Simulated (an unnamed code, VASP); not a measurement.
# Two plane-wave programs on ZnS

```xyz
2
Lattice="0.0000 2.7218 2.7218 2.7218 0.0000 2.7218 2.7218 2.7218 0.0000" Properties=species:S:1:pos:R:3 pbc="T T T"
Zn    1.3609    1.3609    1.3609
S     0.0000    0.0000    0.0000
```

Alike in both runs: task single point; functional PBE0; k mesh 6 × 6 × 6; no spin polarisation.

|  | VASP | unnamed code |
| --- | --- | --- |
| version | VASP 6.6.1 | unnamed code |
| potentials or method | VASP PAW PBE potentials, release 64 (Zn, S) | scalar-relativistic, plane waves, PAW |
| plane-wave cutoff (eV) | 400 | 420 |
| occupations | gaussian, width 0.01 eV | fixed |
| valence electrons in the cell | 18 | 18 |

|  | VASP | unnamed code | unnamed code less VASP |
| --- | --- | --- | --- |
| gap on the k mesh at the Fermi level (eV) | 3.90 | 3.89 | -0.008 |
| least direct gap on the mesh (eV) | 3.90 | 3.89 | -0.008 |
| pressure (GPa) | -1.3 | -1.0 | +0.33 |

The unnamed code's warnings: stress exchange threshold loose, stress scf threshold loose.

How long it took:

- unnamed code: 82 s of wall time on 1 thread of an Intel Xeon at 2.7 GHz, started by `dft run input.yaml --threads 1 --pin off --max-ram 3072MiB --backend cpu --events-out ev --progress --plain --runs-dir out`.

Each run was timed once on a shared host, so it is rough. A time includes anything else that the run computed. The unnamed code was a development build.
